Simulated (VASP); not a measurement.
# Be2P3 (R-3c) in VASP: single point with PBE

Aim: the single point of Be2P3 with PBE.

Everything below comes from runs of VASP 6.6.1. Logs are shortened: lines on timing, memory, paths and dates and some standing lists are left out, and cuts for length are marked.

**1. The cell of the first run**

Symmetry: R-3c, No. 167, trigonal system. Conventional cell: a = 5.999 Å, b = 5.999 Å, c = 12.685 Å, α = 90.00°, β = 90.00°, γ = 120.00°. Within 2.9 Å of Be (site symmetry 3) lie 6 P at 2.20 to 2.35 Å and 1 Be at 2.25 Å. P (site symmetry 2) has 4 Be at 2.20 to 2.35 Å and 6 P at 2.89 to 2.96 Å within 3.0 Å.

**2. Single point, PBE**

INCAR

```
PREC = Accurate ; ENCUT = 520
EDIFF = 1E-7 ; ISMEAR = 0
SIGMA = 0.1 ; LREAL = F
LASPH = T ; NELM = 60
ALGO = Normal ; ISIF = 2
LWAVE = F ; LCHARG = F
GGA = PE ; NBANDS = 30
```

KPOINTS

```
regular mesh
0
Gamma
  12 12 12
```

POSCAR

```
Be2P3
1.0
    2.9993706822      1.7316874708      4.2284809760
   -2.9993706822      1.7316874708      4.2284809760
    0.0000000000     -3.4633749416      4.2284809760
Be P
4 6
Direct
    0.8387743584      0.8387743584      0.8387743584
    0.6612256416      0.6612256416      0.6612256416
    0.1612256416      0.1612256416      0.1612256416
    0.3387743584      0.3387743584      0.3387743584
    0.0942742382      0.4057257618      0.7500000000
    0.7500000000      0.0942742382      0.4057257618
    0.4057257618      0.7500000000      0.0942742382
    0.9057257618      0.5942742382      0.2500000000
    0.2500000000      0.9057257618      0.5942742382
    0.5942742382      0.2500000000      0.9057257618
```

Potentials or basis: VASP PAW PBE potentials, release 64 (Be, P).

Started as:

```bash
$ cat potpaw_PBE.64/Be/POTCAR potpaw_PBE.64/P/POTCAR > POTCAR
$ mpirun -np 1 vasp_std > vasp.out
```

OUTCAR:

```text
PREC = Accurate
   ENCUT = 520
   EDIFF = 1E-7
   ISMEAR = 0
   LREAL = F
   LASPH = T
   NELM = 60
   ISIF = 2
   GGA = PE

 ion  position               nearest neighbor table
   1  0.839  0.839  0.839-  10 2.20   9 2.20   8 2.20   2 2.25   5 2.35   7 2.35   6 2.35
   2  0.661  0.661  0.661-   9 2.20  10 2.20   8 2.20   1 2.25   5 2.35   7 2.35   6 2.35
   3  0.161  0.161  0.161-   7 2.20   6 2.20   5 2.20   4 2.25   8 2.35   9 2.35  10 2.35
   4  0.339  0.339  0.339-   6 2.20   7 2.20   5 2.20   3 2.25   8 2.35   9 2.35  10 2.35
   5  0.094  0.406  0.750-   3 2.20   4 2.20   1 2.35   2 2.35  10 2.89   9 2.89   9 2.89  10 2.89
                             8 2.96   8 2.96
   6  0.750  0.094  0.406-   4 2.20   3 2.20   1 2.35   2 2.35   8 2.89   8 2.89  10 2.89  10 2.89
                             9 2.96   9 2.96
   7  0.406  0.750  0.094-   3 2.20   4 2.20   1 2.35   2 2.35   8 2.89   8 2.89   9 2.89   9 2.89
                            10 2.96  10 2.96
   8  0.906  0.594  0.250-   1 2.20   2 2.20   3 2.35   4 2.35   6 2.89   7 2.89   6 2.89   7 2.89
                             5 2.96   5 2.96
   9  0.250  0.906  0.594-   2 2.20   1 2.20   3 2.35   4 2.35   5 2.89   5 2.89   7 2.89   7 2.89
                             6 2.96   6 2.96
  10  0.594  0.250  0.906-   1 2.20   2 2.20   3 2.35   4 2.35   5 2.89   5 2.89   6 2.89   6 2.89
                             7 2.96   7 2.96

  LATTYP: Found a trigonal (rhomboedric) cell.
 ALAT       =     5.4658043644
 COS(alpha) =     0.3977426434

  Lattice vectors:

 A1 = (   2.9993706822,   1.7316874708,   4.2284809760)
 A2 = (  -2.9993706822,   1.7316874708,   4.2284809760)
 A3 = (   0.0000000000,  -3.4633749416,   4.2284809760)

Analysis of symmetry for initial positions (statically):
=====================================================================
 Subroutine PRICEL returns:
 Original cell was already a primitive cell.

 Routine SETGRP: Setting up the symmetry group for a
 trigonal (rhombohedral) supercell.

 Subroutine GETGRP returns: Found 12 space group operations
 (whereof  6 operations were pure point group operations)
 out of a pool of 12 trial point group operations.

The static configuration has the point symmetry S_6 .
 The point group associated with its full space group is D_3d.

Analysis of symmetry for dynamics (positions and initial velocities):
=====================================================================
 Subroutine PRICEL returns:
 Original cell was already a primitive cell.

 Routine SETGRP: Setting up the symmetry group for a
 trigonal (rhombohedral) supercell.

 Subroutine GETGRP returns: Found 12 space group operations
 (whereof  6 operations were pure point group operations)
[... 133 lines left out ...]
   EFERMI =   0.00;   METHOD = LEGACY
   ISMEAR =     0;   SIGMA  =   0.10  broadening in eV -4-tet -1-fermi 0-gaus
   EFERMI_NEDOS =   21; number of points for ismear=-14 and -15
   IALGO  =     38    algorithm
   IMIX   =      4    mixing-type and parameters
     AMIX     =   0.40;   BMIX     =  1.00
     AMIX_MAG =   1.60;   BMIX_MAG =  1.00
  volume/ion in A,a.u.               =      13.18        88.93
  Fermi-wavevector in a.u.,A,eV,Ry     =   1.081577  2.043885 15.916227  1.169810
  Thomas-Fermi vector in A             =   2.217597
   LORBIT       =      0    0 simple, 1 ext, 2 COOP (PROOUT), +10 PAW based schemes
   GGA     = PE    functional components
   LHFCALC =     F    Hartree Fock is set to
   AEXX    =    0.0000 exact exchange contribution
   IVDW    =     0    specifies the selected vdW correction
   LEPSILON=     F    determine dielectric tensor
   LRPA    =     F    only Hartree local field effects (RPA)
 non-spin polarized calculation
 Gauss-broadening in eV      SIGMA  =   0.10
  energy-cutoff  :      520.00
  volume of cell :      131.78
 maximum number of plane-waves:      3580
 NGX is ok and might be reduce to    42

 number of electron      38.0000006 magnetization

 Free energy of the ion-electron system (eV)
  ---------------------------------------------------
  ext. energy  EPLUGINS =         0.00000000
  ---------------------------------------------------
  free energy    TOTEN  =       -45.11612540 eV

  energy without entropy =      -45.09105339  energy(sigma->0) =      -45.10358939

 E-fermi :   7.3309     XC(G=0): -10.6755

 val. band max:        7.3300706720   @ k =   0.2500   0.1667   0.0833
 cond. band min:       7.3315564765   @ k =  -0.3333   0.3333   0.2500
 fundamental gap:      0.0014858045
 Fermi energy:         7.3309279123

 k-point     1 :       0.0000    0.0000    0.0000
  band No.  band energies     occupation
      1      -6.8682      2.00000
      2      -2.8436      2.00000
      3      -2.8436      2.00000
      4      -2.5803      2.00000
      5      -2.5803      2.00000
      6      -0.9763      2.00000
[... 781 lines left out ...]
     29      13.2723      0.00000
     30      13.5977      0.00000

 [... further k-points ...]

------------------------ aborting loop because EDIFF is reached ----------------------------------------

  FORCE on cell =-STRESS in cart. coord.  units (eV):
  Direction    XX          YY          ZZ          XY          YZ          ZX
  --------------------------------------------------------------------------------------
  -------------------------------------------------------------------------------------
  Total       -0.0201669     -0.0201669     -0.0582563      0.0000000      0.0000000     -0.0000000
  in kB       -0.2451966     -0.2451966     -0.7083016      0.0000000      0.0000000     -0.0000000
  external PRESSURE =      -0.3995649 kB  Pullay stress =       0.0000000 kB

 VOLUME and BASIS-vectors are now :
 -----------------------------------------------------------------------------
  energy-cutoff  :      520.00
  volume of cell :      131.78
      direct lattice vectors                 reciprocal lattice vectors
     2.999370682  1.731687471  4.228480976     0.166701636  0.096245234  0.078830515
    -2.999370682  1.731687471  4.228480976    -0.166701636  0.096245234  0.078830515
     0.000000000 -3.463374942  4.228480976     0.000000000 -0.192490469  0.078830515

 POSITION                                       TOTAL-FORCE (eV/Angst)
 -----------------------------------------------------------------------------------
      0.00000      0.00000     10.64022        -0.000000      0.000000     -0.006637
      0.00000      0.00000      8.38794        -0.000000      0.000000      0.006637
      0.00000      0.00000      2.04522        -0.000000      0.000000      0.006637
      0.00000      0.00000      4.29750        -0.000000      0.000000     -0.006637
     -0.93416     -1.73169      5.28560        -0.006775      0.000000      0.000000
      1.96676      0.05684      5.28560         0.003388     -0.005868      0.000000
     -1.03261      1.67485      5.28560         0.003388      0.005868      0.000000
      0.93416      1.73169      7.39984         0.006775      0.000000     -0.000000
     -1.96676     -0.05684      7.39984        -0.003388      0.005868      0.000000
      1.03261     -1.67485      7.39984        -0.003388     -0.005868      0.000000
 -----------------------------------------------------------------------------------
    total drift:                               -0.000000      0.000000      0.000000

  FREE ENERGIE OF THE ION-ELECTRON SYSTEM (eV)
  ---------------------------------------------------
  free  energy   TOTEN  =       -45.1161254018 eV

  energy  without entropy=      -45.0910533857  energy(sigma->0) =      -45.10358939
```

OSZICAR:

```text
N       E                     dE             d eps       ncg     rms          rms(c)
DAV:   1     0.105634657033E+03    0.10563E+03   -0.15936E+04 11340   0.110E+03
DAV:   2    -0.366243117615E+02   -0.14226E+03   -0.13640E+03 14118   0.183E+02
DAV:   3    -0.459424544782E+02   -0.93181E+01   -0.90859E+01 15564   0.475E+01
DAV:   4    -0.461077848605E+02   -0.16533E+00   -0.16445E+00 14372   0.696E+00
DAV:   5    -0.461109141361E+02   -0.31293E-02   -0.31276E-02 14940   0.994E-01    0.102E+01
DAV:   6    -0.452353044511E+02    0.87561E+00   -0.12797E+00 13962   0.451E+00    0.568E+00
DAV:   7    -0.451190536195E+02    0.11625E+00   -0.67858E-01 15022   0.325E+00    0.122E+00
DAV:   8    -0.451157617725E+02    0.32918E-02   -0.74575E-02 13262   0.117E+00    0.414E-01
DAV:   9    -0.451161516555E+02   -0.38988E-03   -0.39456E-03 13648   0.323E-01    0.110E-01
DAV:  10    -0.451161060253E+02    0.45630E-04   -0.51995E-04 14604   0.102E-01    0.368E-02
DAV:  11    -0.451161292000E+02   -0.23175E-04   -0.43292E-05 13874   0.330E-02    0.132E-02
DAV:  12    -0.451161254155E+02    0.37845E-05   -0.19109E-05 13848   0.166E-02    0.698E-03
DAV:  13    -0.451161252129E+02    0.20261E-06   -0.20531E-06 13682   0.675E-03    0.115E-03
DAV:  14    -0.451161253504E+02   -0.13752E-06   -0.58666E-08  8930   0.121E-03    0.741E-04
DAV:  15    -0.451161254018E+02   -0.51411E-07   -0.22182E-08  9018   0.717E-04
   1 F= -.45116125E+02 E0= -.45103589E+02  d E =-.250720E-01
```

Wall time 15 min (1 thread of Intel Xeon 8259CL, shared host); peak memory 0.64 GiB.

Results:

| Property | Result |
| --- | --- |
| Free energy | -45.1161 eV |
| Pressure | 0.0 GPa |
| Largest force | 0.007 eV/Å |
| Band gap on the k mesh | zero (bands 19 and 20 overlap by 1.09 eV) |

Forces in eV/Å, atoms in the order of the input:
```
Be   0.000  0.000 -0.007
Be   0.000  0.000  0.007
Be   0.000  0.000  0.007
Be   0.000  0.000 -0.007
P   -0.007  0.000  0.000
P    0.003 -0.006  0.000
P    0.003  0.006  0.000
P    0.007  0.000  0.000
P   -0.003  0.006  0.000
P   -0.003 -0.006  0.000
```
